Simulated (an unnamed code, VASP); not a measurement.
P in VASP and in the unnamed code

```
P
1.0
     3.45993    0.00000    0.00000
    -1.72996    2.99638    0.00000
     0.00000    0.00000    6.47357
P
3
Direct
  0.33333 0.66667 0.53973
  0.00000 0.00000 0.65815
  0.00000 0.00000 0.22623
```

Alike in both runs: task relaxation of cell and atoms; functional PBE; k mesh 6 × 6 × 4; occupations gaussian, width 0.1 eV; no spin polarisation.

|  | VASP | unnamed code |
| --- | --- | --- |
| version | VASP 6.6.1 | unnamed code |
| potentials or method | VASP PAW PBE potentials, release 64 (P), cutoff 600 eV | scalar-relativistic, plane waves, PAW |
| valence electrons in the cell | 15 | 15 |

```tsv
	VASP	unnamed code	unnamed code less VASP
gap on the k mesh at the Fermi level, each at its own relaxed structure (eV)	none	none	-
relaxed volume (Å³/atom)	17.10	17.13	+0.028
relaxed length of the cell vector where the two differ most in proportion (Å)	5.186	5.190	+0.0039
```

A gap of «none» marks a metal or a gap that the smearing closes.

Noted on VASP's run: the volume moved by over 15 %.

How long it took:

|  | VASP | unnamed code |
| --- | --- | --- |
| wall time | not given | 30 s |
| run on | 1 core | 1 thread |
| processor | Intel Xeon 6975P-C (Granite Rapids) | Arm Neoverse V2 |
| launch command | `mpirun -np 1 vasp_std > vasp.out` | `dft run input.yaml --threads 1 --pin off --max-ram 2560MiB --backend cpu --events-out ev --progress --plain --runs-dir out` |

Each run was timed once on a shared host, so it is rough. The unnamed code's time covers its whole relaxation, of 15 steps. The unnamed code was a development build.
